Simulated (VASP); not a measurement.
Crystal: Na.

```xyz
2
Lattice="3.8100 0.0000 0.0000 -1.9050 3.2996 0.0000 0.0000 0.0000 6.2217" Properties=species:S:1:pos:R:3 pbc="T T T"
Na    0.0000    2.1997    1.5554
Na    1.9050    1.0999    4.6663
```

This isn't the form of Na at room conditions, which is bcc.

| Item | Value |
| --- | --- |
| Program | VASP 6.6.1 |
| Task | relaxation of cell and atoms |
| Functional | LDA |
| Potentials or basis | VASP PAW LDA potentials, release 64 (Na_pv) |
| Cutoff | 500 eV |
| k mesh | 8 × 8 × 4 |
| Occupations | fermi-dirac, width 0.05 eV |
| Spin | no spin polarisation |

At the start: pressure -1.1 GPa; volume 39.11 Å³/atom.

**Question.** Where does the relaxation end?

**Answer.** Over 3 steps the energy falls by 22.1 meV/atom and the volume is 33.52 Å³/atom (-14.3 %); space group P6_3/mmc (No. 194, to 0.1 Å) before and after.

Step by step:
```csv
step,energy change (eV),largest force (eV/Å),pressure (GPa),volume (Å³)
1,0.0000,0.0000,-1.10,78.22
2,-0.0186,0.0000,-0.90,75.22
3,-0.0441,0.0000,-0.04,67.04
```

Final structure:
```
Na
1.0
     3.61867    0.00000    0.00000
    -1.80933    3.13386    0.00000
     0.00000    0.00000    5.91177
Na
2
Direct
  0.33333 0.66667 0.25000
  0.66667 0.33333 0.75000
```

Time and hardware: the LDA cell relaxation behind this (2 atoms in its input) took 64 s (wall time) on one MPI rank of Intel Xeon 8481C. Command: `mpirun -np 1 vasp_std > vasp.out`. The host was shared with other jobs, which can slow a run.
